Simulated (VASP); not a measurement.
# Na2YScC6N6 (Fm-3m) in VASP: single point with PBE

Aim: the single point of Na2YScC6N6 with PBE.

Program: VASP 6.6.1. These are calculated values, not measurements. Logs are shortened: lines on timing, memory, paths and dates and some standing lists are left out, and cuts for length are marked.

### 1 The cell of the first run

Symmetry: Fm-3m, No. 225, cubic system. The conventional cell has a = 10.792 Å, b = 10.792 Å, c = 10.792 Å, α = 90.00°, β = 90.00°, γ = 90.00°. Within 5.1 Å of Na (site symmetry -43m) lie 12 N at 3.86 Å and 12 C at 3.86 Å and 4 Y at 4.67 Å and 4 Sc at 4.67 Å. Y (site symmetry m-3m) has 6 C at 2.11 Å within 2.8 Å. Sc (site symmetry m-3m) has 6 N at 2.12 Å within 2.8 Å. Within 1.6 Å of C (site symmetry 4mm) lie 1 N at 1.17 Å. Within 1.6 Å of N (site symmetry 4mm) lie 1 C at 1.17 Å.

### 2 Single point, PBE, collinear spin, ferromagnetic start

Contents of INCAR:

```
PREC = Accurate
ENCUT = 520
EDIFF = 1E-6
ISMEAR = 0
SIGMA = 0.1
LREAL = Auto
LASPH = True
NELM = 150
ALGO = Normal
ISIF = 2
LWAVE = False
LCHARG = True
ISPIN = 2
MAGMOM = 0 0 0 0 1 1 1 1 1 1 1 1 1 1 1 1
LORBIT = 11
LMAXMIX = 4
GGA = PE
LELF = True
LVHAR = True
NBANDS = 63
```

Contents of KPOINTS:

```
regular mesh
0
Gamma
  4 4 4
```

Contents of POSCAR:

```
Na2YScC6N6
1.0
    0.0000000000      5.3960000000      5.3960000000
    5.3960000000      0.0000000000      5.3960000000
    5.3960000000      5.3960000000      0.0000000000
Na Y Sc C N
2 1 1 6 6
Direct
    0.2500000000      0.2500000000      0.2500000000
    0.7500000000      0.7500000000      0.7500000000
    0.0000000000      0.0000000000      0.0000000000
    0.5000000000      0.5000000000      0.5000000000
    0.8048554500      0.1951445500      0.1951445500
    0.1951445500      0.8048554500      0.1951445500
    0.1951445500      0.1951445500      0.8048554500
    0.1951445500      0.8048554500      0.8048554500
    0.8048554500      0.1951445500      0.8048554500
    0.8048554500      0.8048554500      0.1951445500
    0.6964418100      0.3035581900      0.3035581900
    0.3035581900      0.6964418100      0.3035581900
    0.3035581900      0.3035581900      0.6964418100
    0.3035581900      0.6964418100      0.6964418100
    0.6964418100      0.3035581900      0.6964418100
    0.6964418100      0.6964418100      0.3035581900
```

Potentials or basis: VASP PAW PBE potentials, release 64 (Na_pv, Y_sv, Sc_sv, C, N).

On the command line:

```
$ cat potpaw_PBE.64/Na_pv/POTCAR potpaw_PBE.64/Y_sv/POTCAR potpaw_PBE.64/Sc_sv/POTCAR potpaw_PBE.64/C/POTCAR potpaw_PBE.64/N/POTCAR > POTCAR
$ mpirun -np 1 vasp_std > vasp.out
```

OUTCAR:

```text
PREC = Accurate
   ENCUT = 520
   EDIFF = 1E-6
   ISMEAR = 0
   LREAL = Auto
   LASPH = True
   NELM = 150
   ISIF = 2
   ISPIN = 2
   LORBIT = 11
   GGA = PE

 ion  position               nearest neighbor table
   1  0.250  0.250  0.250-
   2  0.750  0.750  0.750-
   3  0.000  0.000  0.000-   5 2.11   6 2.11   7 2.11   8 2.11   9 2.11  10 2.11
   4  0.500  0.500  0.500-  11 2.12  12 2.12  13 2.12  14 2.12  15 2.12  16 2.12
   5  0.805  0.195  0.195-  11 1.17   3 2.11
   6  0.195  0.805  0.195-  12 1.17   3 2.11
   7  0.195  0.195  0.805-  13 1.17   3 2.11
   8  0.195  0.805  0.805-  14 1.17   3 2.11
   9  0.805  0.195  0.805-  15 1.17   3 2.11
  10  0.805  0.805  0.195-  16 1.17   3 2.11
  11  0.696  0.304  0.304-   5 1.17   4 2.12
  12  0.304  0.696  0.304-   6 1.17   4 2.12
  13  0.304  0.304  0.696-   7 1.17   4 2.12
  14  0.304  0.696  0.696-   8 1.17   4 2.12
  15  0.696  0.304  0.696-   9 1.17   4 2.12
  16  0.696  0.696  0.304-  10 1.17   4 2.12

  LATTYP: Found a face centered cubic cell.
 ALAT       =    10.7920000000

  Lattice vectors:

 A1 = (   0.0000000000,   5.3960000000,   5.3960000000)
 A2 = (   5.3960000000,   0.0000000000,   5.3960000000)
 A3 = (   5.3960000000,   5.3960000000,   0.0000000000)

Analysis of symmetry for initial positions (statically):
=====================================================================
 Subroutine PRICEL returns:
 Original cell was already a primitive cell.

 Routine SETGRP: Setting up the symmetry group for a
 face centered cubic supercell.

 Subroutine GETGRP returns: Found 48 space group operations
 (whereof 48 operations were pure point group operations)
 out of a pool of 48 trial point group operations.

The static configuration has the point symmetry O_h .

Analysis of symmetry for dynamics (positions and initial velocities):
=====================================================================
 Subroutine PRICEL returns:
 Original cell was already a primitive cell.

 Routine SETGRP: Setting up the symmetry group for a
 face centered cubic supercell.

 Subroutine GETGRP returns: Found 48 space group operations
 (whereof 48 operations were pure point group operations)
 out of a pool of 48 trial point group operations.

The dynamic configuration has the point symmetry O_h .

Analysis of structural, dynamic, and magnetic symmetry:
=====================================================================
 Subroutine PRICEL returns:
 Original cell was already a primitive cell.

 Routine SETGRP: Setting up the symmetry group for a
 face centered cubic supercell.

 Subroutine GETGRP returns: Found 48 space group operations
 (whereof 48 operations were pure point group operations)
 out of a pool of 48 trial point group operations.

The overall configuration has the point symmetry O_h .

 Subroutine INISYM returns: Found 48 space group operations
 (whereof 48 operations are pure point group operations),
 and found     1 'primitive' translations

----------------------------------------------------------------------------------------

                                     Primitive cell

  volume of cell :     314.2287

  direct lattice vectors                    reciprocal lattice vectors
     0.000000000  5.396000000  5.396000000    -0.092661231  0.092661231  0.092661231
     5.396000000  0.000000000  5.396000000     0.092661231 -0.092661231  0.092661231
     5.396000000  5.396000000  0.000000000     0.092661231  0.092661231 -0.092661231

  length of vectors
     7.631096383  7.631096383  7.631096383     0.160493959  0.160493959  0.160493959

  position of ions in fractional coordinates (direct lattice)
     0.250000000  0.250000000  0.250000000
     0.750000000  0.750000000  0.750000000
     0.000000000  0.000000000  0.000000000
     0.500000000  0.500000000  0.500000000
     0.804855450  0.195144550  0.195144550
     0.195144550  0.804855450  0.195144550
[... 8 lines left out ...]
     0.696441810  0.303558190  0.696441810
     0.696441810  0.696441810  0.303558190

  ion indices of the primitive-cell ions
   primitive index   ion index
                 1           1
                 2           2
                 3           3
                 4           4
                 5           5
                 6           6
[... 8 lines left out ...]
                15          15
                16          16

----------------------------------------------------------------------------------------

 KPOINTS: regular mesh

Automatic generation of k-mesh.
 Grid dimensions read from file:
 generate k-points for:    4    4    4

 Generating k-lattice:

  Cartesian coordinates                     Fractional coordinates (reciprocal lattice)
    -0.023165308  0.023165308  0.023165308     0.250000000  0.000000000  0.000000000
     0.023165308 -0.023165308  0.023165308     0.000000000  0.250000000  0.000000000
     0.023165308  0.023165308 -0.023165308     0.000000000  0.000000000  0.250000000

  Length of vectors
     0.040123490  0.040123490  0.040123490

  Shift w.r.t. Gamma in fractional coordinates (k-lattice)
     0.000000000  0.000000000  0.000000000

 Subroutine IBZKPT returns following result:
 ===========================================

 Found      8 irreducible k-points:

 Following reciprocal coordinates:
            Coordinates               Weight
  0.000000  0.000000  0.000000      1.000000
  0.250000  0.000000  0.000000      8.000000
  0.500000  0.000000  0.000000      4.000000
  0.250000  0.250000  0.000000      6.000000
  0.500000  0.250000  0.000000     24.000000
 -0.250000  0.250000  0.000000     12.000000
  0.500000  0.500000  0.000000      3.000000
 -0.250000  0.500000  0.250000      6.000000
   k-points           NKPTS =      8   k-points in BZ     NKDIM =      8   number of bands    NBANDS=     63
   number of dos      NEDOS =    301   number of ions     NIONS =     16
   total plane-waves  NPLWV = 216000
   dimension x,y,z NGX =    60 NGY =   60 NGZ =   60
   dimension x,y,z NGXF=   120 NGYF=  120 NGZF=  120
   ions per type =               2   1   1   6   6
   NGX,Y,Z   is equivalent  to a cutoff of  13.07, 13.07, 13.07 a.u.
   NGXF,Y,Z  is equivalent  to a cutoff of  26.14, 26.14, 26.14 a.u.
 SYSTEM =  unknown system
   PREC   = accura    normal or accurate (medium, high low for compatibility)
   ISTART =      0    job   : 0-new  1-cont  2-samecut
   ICHARG =      2    charge: 1-file 2-atom 10-const
   ISPIN  =      2    spin polarized calculation?
   LNONCOLLINEAR =      F non collinear calculations
   LSORBIT =      F    spin-orbit coupling
   LASPH  =      T    aspherical Exc in radial PAW
   ENCUT  =  520.0 eV  38.22 Ry    6.18 a.u.  14.19 14.19 14.19*2*pi/ulx,y,z
   NELM   =    150;   NELMIN=  2; NELMDL= -5     # of ELM steps
   EDIFF  = 0.1E-05   stopping-criterion for ELM
   LREAL  =      T    real-space projection
   EDIFFG = 0.1E-04   stopping-criterion for IOM
   NSW    =      0    number of steps for IOM
   IBRION =     -1    ionic relax: 0-MD 1-quasi-New 2-CG
   NFREE  =      0    steps in history (QN), initial steepest desc. (CG)
   ISIF   =      2    stress and relaxation
   ISYM   =      2    0-nonsym 1-usesym 2-fastsym
   POTIM  = 0.5000    time-step for ionic-motion
   TEBEG  =    0.0;   TEEND  =   0.0 temperature during run
   PSTRESS=    0.0 pullay stress
   NELECT =      90.0000    total number of electrons
   NUPDOWN=      -1.0000    fix difference up-down
   EMIN   =  10.00;   EMAX   =-10.00  energy-range for DOS
   EFERMI =   0.00;   METHOD = LEGACY
   ISMEAR =     0;   SIGMA  =   0.10  broadening in eV -4-tet -1-fermi 0-gaus
   EFERMI_NEDOS =   21; number of points for ismear=-14 and -15
   IALGO  =     38    algorithm
   IMIX   =      4    mixing-type and parameters
     AMIX     =   0.40;   BMIX     =  1.00
     AMIX_MAG =   1.60;   BMIX_MAG =  1.00
  volume/ion in A,a.u.               =      19.64       132.53
  Fermi-wavevector in a.u.,A,eV,Ry     =   1.079130  2.039260 15.844275  1.164521
  Thomas-Fermi vector in A             =   2.215087
   LORBIT       =     11    0 simple, 1 ext, 2 COOP (PROOUT), +10 PAW based schemes
   GGA     = PE    functional components
   LHFCALC =     F    Hartree Fock is set to
   AEXX    =    0.0000 exact exchange contribution
   IVDW    =     0    specifies the selected vdW correction
   LEPSILON=     F    determine dielectric tensor
   LRPA    =     F    only Hartree local field effects (RPA)
 spin polarized calculation
 Gauss-broadening in eV      SIGMA  =   0.10
  energy-cutoff  :      520.00
  volume of cell :      314.23
 maximum number of plane-waves:      8484
 NGX is ok and might be reduce to    60

 number of electron      89.9999989 magnetization      -0.0008201

 number of electron      89.9999989 magnetization       0.0003191

 Free energy of the ion-electron system (eV)
  ---------------------------------------------------
  ext. energy  EPLUGINS =         0.00000000
  ---------------------------------------------------
  free energy    TOTEN  =      -117.58090457 eV

  energy without entropy =     -117.56448952  energy(sigma->0) =     -117.57269704

 E-fermi :   1.6467     XC(G=0):  -7.3409

 val. band max:        1.4771741045   @ k =   0.2500   0.0000   0.0000
 cond. band min:       1.7008314073   @ k =  -0.2500   0.2500   0.0000
 fundamental gap:      0.2236573028
 Fermi energy:         1.6466514511

 spin component 1

 k-point     1 :       0.0000    0.0000    0.0000
  band No.  band energies     occupation
      1     -47.7359      1.00000
      2     -38.3044      1.00000
      3     -26.4843      1.00000
      4     -26.4843      1.00000
      5     -26.4843      1.00000
      6     -25.4414      1.00000
[... 469 lines left out ...]
     56       4.6175      0.00000
     57       5.0667      0.00000
 Fermi energy:         1.6466514511

 spin component 2

 k-point     1 :       0.0000    0.0000    0.0000
  band No.  band energies     occupation
      1     -47.7359      1.00000
      2     -38.3044      1.00000
      3     -26.4843      1.00000
      4     -26.4843      1.00000
      5     -26.4843      1.00000
      6     -25.4414      1.00000
[... 469 lines left out ...]
     56       4.6176      0.00000
     57       5.0665      0.00000
 [bands above 57 left out]

------------------------ aborting loop because EDIFF is reached ----------------------------------------

  FORCE on cell =-STRESS in cart. coord.  units (eV):
  Direction    XX          YY          ZZ          XY          YZ          ZX
  --------------------------------------------------------------------------------------
  -------------------------------------------------------------------------------------
  Total       30.5209077     30.5209077     30.5209077      0.0000000      0.0000000      0.0000000
  in kB      155.6188529    155.6188529    155.6188529      0.0000000      0.0000000      0.0000000
  external PRESSURE =     155.6188529 kB  Pullay stress =       0.0000000 kB

 VOLUME and BASIS-vectors are now :
 -----------------------------------------------------------------------------
  energy-cutoff  :      520.00
  volume of cell :      314.23
      direct lattice vectors                 reciprocal lattice vectors
     0.000000000  5.396000000  5.396000000    -0.092661231  0.092661231  0.092661231
     5.396000000  0.000000000  5.396000000     0.092661231 -0.092661231  0.092661231
     5.396000000  5.396000000  0.000000000     0.092661231  0.092661231 -0.092661231

 POSITION                                       TOTAL-FORCE (eV/Angst)
 -----------------------------------------------------------------------------------
      2.69800      2.69800      2.69800        -0.000000     -0.000000     -0.000000
      8.09400      8.09400      8.09400         0.000000      0.000000      0.000000
      0.00000      0.00000      0.00000         0.000000      0.000000     -0.000000
      5.39600      5.39600      5.39600         0.000000     -0.000000      0.000000
      2.10600      5.39600      5.39600         2.958229      0.000000      0.000000
      5.39600      2.10600      5.39600         0.000000      2.958229      0.000000
[... 8 lines left out ...]
      5.39600      7.51600      5.39600         0.000000     -1.601058      0.000000
      5.39600      5.39600      7.51600         0.000000      0.000000     -1.601058
 -----------------------------------------------------------------------------------
    total drift:                               -0.000000      0.000000      0.000000

  FREE ENERGIE OF THE ION-ELECTRON SYSTEM (eV)
  ---------------------------------------------------
  free  energy   TOTEN  =      -117.5809045700 eV

  energy  without entropy=     -117.5644895168  energy(sigma->0) =     -117.57269704

 total charge

# of ion       s       p       d       f       tot
--------------------------------------------------
    1        0.006   5.946   0.000   0.000   5.952
    2        0.006   5.946   0.000   0.000   5.952
    3        2.326   7.338   1.842   0.228  11.735
    4        2.216   6.296   1.123   0.000   9.636
    5        0.999   1.651   0.000   0.000   2.650
    6        0.999   1.651   0.000   0.000   2.650
[... 8 lines left out ...]
   15        1.321   2.603   0.000   0.000   3.924
   16        1.321   2.603   0.000   0.000   3.924
--------------------------------------------------
tot         18.478  51.049   2.965   0.228  72.720

 magnetization (x)

# of ion       s       p       d       f       tot
--------------------------------------------------
    1       -0.000  -0.000   0.000   0.000  -0.000
    2       -0.000  -0.000   0.000   0.000  -0.000
    3        0.000  -0.000   0.000  -0.000   0.000
    4        0.000   0.000   0.000   0.000   0.000
    5       -0.000   0.000   0.000   0.000   0.000
    6       -0.000   0.000   0.000   0.000   0.000
[... 8 lines left out ...]
   15       -0.000  -0.000   0.000   0.000  -0.000
   16       -0.000  -0.000   0.000   0.000  -0.000
--------------------------------------------------
tot         -0.000  -0.000   0.000  -0.000  -0.000
```

It took 20 min on 1 thread of Intel Xeon 6975P-C (Granite Rapids), shared host; peak memory 0.79 GiB.

Results:

```yaml
Free_energy: -117.5809 eV
Pressure: 15.6 GPa
Largest_force: 2.958 eV/Å
Band_gap_on_the_k_mesh: zero (filled and empty bands overlap)
Net_moment: 0.00 μB per cell
Valence_electrons_inside_the_program's_atomic_spheres: Na 5.95; Y 11.73; Sc 9.64; C 2.65; N 3.92
```

Forces on the atoms (eV/Å):
```
Na   0.000  0.000  0.000
Na   0.000  0.000  0.000
Y    0.000  0.000  0.000
Sc   0.000  0.000  0.000
C    2.958  0.000  0.000
C    0.000  2.958  0.000
C    0.000  0.000  2.958
C   -2.958  0.000  0.000
C    0.000 -2.958  0.000
C    0.000  0.000 -2.958
N    1.601  0.000  0.000
N    0.000  1.601  0.000
N    0.000  0.000  1.601
N   -1.601  0.000  0.000
N    0.000 -1.601  0.000
N    0.000  0.000 -1.601
```

Levels at points of the mesh, in eV from the Fermi level:
Spin up:
| k point | band 42 | band 43 | band 44 | band 45 | band 46 | band 47 | band 48 | band 49 |
| --- | --- | --- | --- | --- | --- | --- | --- | --- |
| (0.00, 0.00, 0.00) | -3.32 | -3.32 | -3.32 | -0.53 | -0.53 | -0.53 | 0.52 | 1.40 |
| (0.50, 0.00, 0.00) | -3.52 | -3.33 | -3.33 | 0.34 | 0.51 | 0.51 | 0.79 | 1.09 |
| (0.50, 0.50, 0.00) | -3.17 | -3.17 | -3.06 | -0.52 | 0.84 | 0.84 | 1.29 | 1.60 |
Spin down:
| k point | band 41 | band 42 | band 43 | band 44 | band 45 | band 46 | band 47 | band 48 | band 49 | band 50 |
| --- | --- | --- | --- | --- | --- | --- | --- | --- | --- | --- |
| (0.00, 0.00, 0.00) | -4.63 | -3.32 | -3.32 | -3.32 | -0.53 | -0.53 | -0.53 | 0.52 | 1.40 | 2.45 |
| (0.50, 0.00, 0.00) | -4.76 | -3.52 | -3.33 | -3.33 | 0.34 | 0.51 | 0.51 | 0.79 | 1.09 | 1.09 |
| (0.50, 0.50, 0.00) | -4.63 | -3.17 | -3.17 | -3.06 | -0.52 | 0.84 | 0.84 | 1.29 | 1.60 | 1.60 |

Caveat: the cell stands under pressure; forces of over 1 eV/Å act on the atoms, so gaps and moduli don't describe the material at rest.

The gap in the log of VASP goes by the Fermi energy; the results here count the filled bands.